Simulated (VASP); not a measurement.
# Be3Se4 (R-3m) in VASP: single point with PBE

Aim: the single point of Be3Se4 with PBE.

Everything below comes from runs of VASP 6.6.1. Logs are shortened: lines on timing, memory, paths and dates and some standing lists are left out, and cuts for length are marked.

## 1. The cell of the first run

The typed cell holds 7 atoms: a = 5.161 Å, b = 5.161 Å, c = 5.161 Å, α = 89.97°, β = 89.97°, γ = 89.97°.

The cell was generated, and may not be a known phase.

## 2. Single point, PBE

The input, INCAR:

```
SYSTEM = Be3Se4
PREC     = Accurate       ! precision mode
ENCUT    = 600            ! plane-wave cutoff, eV
EDIFF    = 1E-6           ! SCF threshold, eV
ISMEAR   = 0              ! smearing method
SIGMA    = 0.2            ! smearing width, eV
LREAL    = .FALSE.        ! projectors in reciprocal space
LASPH    = .TRUE.         ! aspherical terms in the spheres
NELM     = 120            ! most SCF steps
ALGO     = Normal         ! electronic algorithm
ISIF     = 2              ! what is computed and relaxed
LWAVE    = .FALSE.        ! write WAVECAR
LCHARG   = .FALSE.        ! write CHGCAR
GGA      = PE             ! functional
NBANDS   = 24             ! bands
GGA_COMPAT= .FALSE.
```

The input, KPOINTS:

```
Automatic mesh
0
G
  3 3 3
  0 0 0
```

The input, POSCAR:

```
Be3Se4
1.0
    3.6482690026      2.1063290907      2.9811347475
   -3.6482690026      2.1063290907      2.9811347475
    0.0000000000     -4.2126581814      2.9811347475
Be Se
3 4
Direct
    0.5000000000      0.5000000000      0.0000000000
    0.0000000000      0.5000000000      0.5000000000
    0.5000000000      0.0000000000      0.5000000000
    0.0000000000      0.0000000000      0.0000000000
    0.0000000000      0.0000000000      0.5000000000
    0.5000000000      0.0000000000      0.0000000000
    0.0000000000      0.5000000000      0.0000000000
```

Potentials or basis: VASP PAW PBE potentials, release 64 (Be, Se).

On the command line:

```bash
$ cat potpaw_PBE.64/Be/POTCAR potpaw_PBE.64/Se/POTCAR > POTCAR
$ mpirun -np 1 vasp_std > vasp.out
```

OUTCAR:

```text
SYSTEM = Be3Se4
   PREC = Accurate
   ENCUT = 600
   EDIFF = 1E-6
   ISMEAR = 0
   LREAL = .FALSE.
   LASPH = .TRUE.
   NELM = 120
   ISIF = 2
   GGA = PE

 ion  position               nearest neighbor table
   1  0.500  0.500  0.000-   6 2.58   7 2.58   6 2.58   7 2.58
   2  0.000  0.500  0.500-   7 2.58   7 2.58   5 2.58   5 2.58
   3  0.500  0.000  0.500-   6 2.58   6 2.58   5 2.58   5 2.58
   4  0.000  0.000  0.000-   5 2.58   5 2.58   7 2.58   6 2.58   7 2.58   6 2.58
   5  0.000  0.000  0.500-   4 2.58   4 2.58   2 2.58   3 2.58   2 2.58   3 2.58
   6  0.500  0.000  0.000-   3 2.58   3 2.58   4 2.58   1 2.58   1 2.58   4 2.58
   7  0.000  0.500  0.000-   2 2.58   2 2.58   4 2.58   1 2.58   4 2.58   1 2.58

  LATTYP: Found a trigonal (rhomboedric) cell.
 ALAT       =     5.1607803031
 COS(alpha) =     0.0005226435

  Lattice vectors:

 A1 = (   3.6482690026,   2.1063290907,   2.9811347475)
 A2 = (  -3.6482690026,   2.1063290907,   2.9811347475)
 A3 = (   0.0000000000,  -4.2126581814,   2.9811347475)

Analysis of symmetry for initial positions (statically):
=====================================================================
 Subroutine PRICEL returns:
 Original cell was already a primitive cell.

 Routine SETGRP: Setting up the symmetry group for a
 trigonal (rhombohedral) supercell.

 Subroutine GETGRP returns: Found 12 space group operations
 (whereof 12 operations were pure point group operations)
 out of a pool of 12 trial point group operations.

The static configuration has the point symmetry D_3d.

Analysis of symmetry for dynamics (positions and initial velocities):
=====================================================================
 Subroutine PRICEL returns:
 Original cell was already a primitive cell.

 Routine SETGRP: Setting up the symmetry group for a
 trigonal (rhombohedral) supercell.

 Subroutine GETGRP returns: Found 12 space group operations
 (whereof 12 operations were pure point group operations)
 out of a pool of 12 trial point group operations.

The dynamic configuration has the point symmetry D_3d.

 Subroutine INISYM returns: Found 12 space group operations
 (whereof 12 operations are pure point group operations),
 and found     1 'primitive' translations

----------------------------------------------------------------------------------------

                                     Primitive cell

  volume of cell :     137.4504

  direct lattice vectors                    reciprocal lattice vectors
     3.648269003  2.106329091  2.981134748     0.137051297  0.079126603  0.111814246
    -3.648269003  2.106329091  2.981134748    -0.137051297  0.079126603  0.111814246
     0.000000000 -4.212658181  2.981134748     0.000000000 -0.158253207  0.111814246

  length of vectors
     5.160780303  5.160780303  5.160780303     0.193769200  0.193769200  0.193769200

  position of ions in fractional coordinates (direct lattice)
     0.500000000  0.500000000  1.000000000
     0.000000000  0.500000000  0.500000000
     0.500000000  0.000000000  0.500000000
     0.000000000  0.000000000  0.000000000
     1.000000000  1.000000000  0.500000000
     0.500000000  0.000000000  1.000000000
     0.000000000  0.500000000  1.000000000

  ion indices of the primitive-cell ions
   primitive index   ion index
                 1           1
                 2           2
                 3           3
                 4           4
                 5           5
                 6           6
                 7           7

----------------------------------------------------------------------------------------

 KPOINTS: Automatic mesh

Automatic generation of k-mesh.
 Grid dimensions read from file:
 generate k-points for:    3    3    3

 Generating k-lattice:

  Cartesian coordinates                     Fractional coordinates (reciprocal lattice)
     0.045683766  0.026375534  0.037271415     0.333333333  0.000000000 -0.000000000
    -0.045683766  0.026375534  0.037271415     0.000000000  0.333333333 -0.000000000
     0.000000000 -0.052751069  0.037271415    -0.000000000 -0.000000000  0.333333333

  Length of vectors
     0.064589733  0.064589733  0.064589733

  Shift w.r.t. Gamma in fractional coordinates (k-lattice)
     0.000000000  0.000000000  0.000000000

 Subroutine IBZKPT returns following result:
 ===========================================

 Found      6 irreducible k-points:

 Following reciprocal coordinates:
            Coordinates               Weight
  0.000000  0.000000  0.000000      1.000000
  0.333333  0.000000  0.000000      6.000000
  0.333333  0.333333  0.000000      6.000000
 -0.333333  0.333333  0.000000      6.000000
  0.333333  0.333333  0.333333      2.000000
 -0.333333  0.333333  0.333333      6.000000
   k-points           NKPTS =      6   k-points in BZ     NKDIM =      6   number of bands    NBANDS=     24
   number of dos      NEDOS =    301   number of ions     NIONS =      7
   total plane-waves  NPLWV =  74088
   dimension x,y,z NGX =    42 NGY =   42 NGZ =   42
   dimension x,y,z NGXF=    84 NGYF=   84 NGZF=   84
   ions per type =               3   4
   NGX,Y,Z   is equivalent  to a cutoff of  13.53, 13.53, 13.53 a.u.
   NGXF,Y,Z  is equivalent  to a cutoff of  27.06, 27.06, 27.06 a.u.
 SYSTEM =  Be3Se4
   PREC   = accura    normal or accurate (medium, high low for compatibility)
   ISTART =      0    job   : 0-new  1-cont  2-samecut
   ICHARG =      2    charge: 1-file 2-atom 10-const
   ISPIN  =      1    spin polarized calculation?
   LNONCOLLINEAR =      F non collinear calculations
   LSORBIT =      F    spin-orbit coupling
   LASPH  =      T    aspherical Exc in radial PAW
   ENCUT  =  600.0 eV  44.10 Ry    6.64 a.u.  10.31 10.31 10.31*2*pi/ulx,y,z
   NELM   =    120;   NELMIN=  2; NELMDL= -5     # of ELM steps
   EDIFF  = 0.1E-05   stopping-criterion for ELM
   LREAL  =      F    real-space projection
   EDIFFG = 0.1E-04   stopping-criterion for IOM
   NSW    =      0    number of steps for IOM
   IBRION =     -1    ionic relax: 0-MD 1-quasi-New 2-CG
   NFREE  =      0    steps in history (QN), initial steepest desc. (CG)
   ISIF   =      2    stress and relaxation
   ISYM   =      2    0-nonsym 1-usesym 2-fastsym
   POTIM  = 0.5000    time-step for ionic-motion
   TEBEG  =    0.0;   TEEND  =   0.0 temperature during run
   PSTRESS=    0.0 pullay stress
   NELECT =      30.0000    total number of electrons
   NUPDOWN=      -1.0000    fix difference up-down
   EMIN   =  10.00;   EMAX   =-10.00  energy-range for DOS
   EFERMI =   0.00;   METHOD = LEGACY
   ISMEAR =     0;   SIGMA  =   0.20  broadening in eV -4-tet -1-fermi 0-gaus
   EFERMI_NEDOS =   21; number of points for ismear=-14 and -15
   IALGO  =     38    algorithm
   IMIX   =      4    mixing-type and parameters
     AMIX     =   0.40;   BMIX     =  1.00
     AMIX_MAG =   1.60;   BMIX_MAG =  1.00
  volume/ion in A,a.u.               =      19.64       132.51
  Fermi-wavevector in a.u.,A,eV,Ry     =   0.985674  1.862654 13.218782  0.971553
  Thomas-Fermi vector in A             =   2.116998
   LORBIT       =      0    0 simple, 1 ext, 2 COOP (PROOUT), +10 PAW based schemes
   GGA     = PE    functional components
   LHFCALC =     F    Hartree Fock is set to
   AEXX    =    0.0000 exact exchange contribution
   IVDW    =     0    specifies the selected vdW correction
   LEPSILON=     F    determine dielectric tensor
   LRPA    =     F    only Hartree local field effects (RPA)
 non-spin polarized calculation
 Gauss-broadening in eV      SIGMA  =   0.20
  energy-cutoff  :      600.00
  volume of cell :      137.45
 maximum number of plane-waves:      4625
 NGX is ok and might be reduce to    42

 number of electron      30.0000004 magnetization

 Free energy of the ion-electron system (eV)
  ---------------------------------------------------
  ext. energy  EPLUGINS =         0.00000000
  ---------------------------------------------------
  free energy    TOTEN  =       -20.42744897 eV

  energy without entropy =      -20.29471783  energy(sigma->0) =      -20.36108340

 E-fermi :   4.8798     XC(G=0):  -9.2958

 val. band max:        4.8740990717   @ k =  -0.3333   0.3333   0.0000
 cond. band min:       5.0917236507   @ k =  -0.3333   0.3333   0.0000
 fundamental gap:      0.2176245791
 Fermi energy:         4.8798189296

 k-point     1 :       0.0000    0.0000    0.0000
  band No.  band energies     occupation
      1     -12.1149      2.00000
      2      -8.9515      2.00000
      3      -8.9515      2.00000
      4      -6.5372      2.00000
      5      -3.0239      2.00000
      6      -3.0219      2.00000
[... 16 lines left out ...]
     23       8.6839      0.00000
     24       8.6868      0.00000

 k-point     2 :       0.3333    0.0000    0.0000
  band No.  band energies     occupation
      1     -11.8230      2.00000
      2      -9.5264      2.00000
      3      -8.9412      2.00000
      4      -7.0239      2.00000
      5      -2.7757      2.00000
      6      -2.7744      2.00000
[... 16 lines left out ...]
     23       8.7816      0.00000
     24       9.6183      0.00000

 k-point     3 :       0.3333    0.3333    0.0000
  band No.  band energies     occupation
      1     -11.4907      2.00000
      2      -9.5553      2.00000
      3      -9.3884      2.00000
      4      -7.6002      2.00000
      5      -2.5138      2.00000
      6      -1.8604      2.00000
[... 16 lines left out ...]
     23       8.8715      0.00000
     24       9.4519      0.00000

 k-point     4 :      -0.3333    0.3333    0.0000
  band No.  band energies     occupation
      1     -11.4905      2.00000
      2      -9.5568      2.00000
      3      -9.3874      2.00000
      4      -7.6000      2.00000
      5      -2.5137      2.00000
      6      -1.8595      2.00000
[... 16 lines left out ...]
     23       8.8716      0.00000
     24       9.4508      0.00000

 k-point     5 :       0.3333    0.3333    0.3333
  band No.  band energies     occupation
      1     -11.1014      2.00000
      2      -9.5297      2.00000
      3      -9.5297      2.00000
      4      -8.5578      2.00000
      5      -1.8212      2.00000
      6      -1.6309      2.00000
[... 16 lines left out ...]
     23       8.2423      0.00000
     24       8.4529      0.00000

 k-point     6 :      -0.3333    0.3333    0.3333
  band No.  band energies     occupation
      1     -11.1008      2.00000
      2      -9.5316      2.00000
      3      -9.5297      2.00000
      4      -8.5564      2.00000
      5      -1.8187      2.00000
      6      -1.6333      2.00000
[... 16 lines left out ...]
     23       8.2432      0.00000
     24       8.4569      0.00000

------------------------ aborting loop because EDIFF is reached ----------------------------------------

  FORCE on cell =-STRESS in cart. coord.  units (eV):
  Direction    XX          YY          ZZ          XY          YZ          ZX
  --------------------------------------------------------------------------------------
  -------------------------------------------------------------------------------------
  Total       -0.0663036     -0.0663036     -0.1000957      0.0000000     -0.0000000      0.0000000
  in kB       -0.7728618     -0.7728618     -1.1667557      0.0000000     -0.0000000      0.0000000
  external PRESSURE =      -0.9041598 kB  Pullay stress =       0.0000000 kB

 VOLUME and BASIS-vectors are now :
 -----------------------------------------------------------------------------
  energy-cutoff  :      600.00
  volume of cell :      137.45
      direct lattice vectors                 reciprocal lattice vectors
     3.648269003  2.106329091  2.981134748     0.137051297  0.079126603  0.111814246
    -3.648269003  2.106329091  2.981134748    -0.137051297  0.079126603  0.111814246
     0.000000000 -4.212658181  2.981134748     0.000000000 -0.158253207  0.111814246

 POSITION                                       TOTAL-FORCE (eV/Angst)
 -----------------------------------------------------------------------------------
      0.00000      2.10633      2.98113         0.000000      0.000000      0.000000
     -1.82413     -1.05316      2.98113        -0.000000      0.000000     -0.000000
      1.82413     -1.05316      2.98113         0.000000     -0.000000      0.000000
      0.00000      0.00000      0.00000         0.000000      0.000000      0.000000
      0.00000     -2.10633      1.49057         0.000000     -0.000000     -0.000000
      1.82413      1.05316      1.49057         0.000000     -0.000000     -0.000000
     -1.82413      1.05316      1.49057        -0.000000      0.000000      0.000000
 -----------------------------------------------------------------------------------
    total drift:                               -0.000000      0.000000     -0.000000

  FREE ENERGIE OF THE ION-ELECTRON SYSTEM (eV)
  ---------------------------------------------------
  free  energy   TOTEN  =       -20.4274489667 eV

  energy  without entropy=      -20.2947178329  energy(sigma->0) =      -20.36108340
```

Wall time 37 s (1 thread of Intel Xeon 8481C, shared host); peak memory 0.25 GiB.

What came out:

```yaml
Free_energy: -20.4274 eV
Pressure: -0.1 GPa
Band_gap_on_the_k_mesh: zero (bands 15 and 16 overlap by 0.97 eV)
```

Caveat: the k points lie up to 0.41 Å⁻¹ apart, too coarse for converged energies and pressures of a metal.

The gap in the log of VASP goes by the Fermi energy; the results here count the filled bands.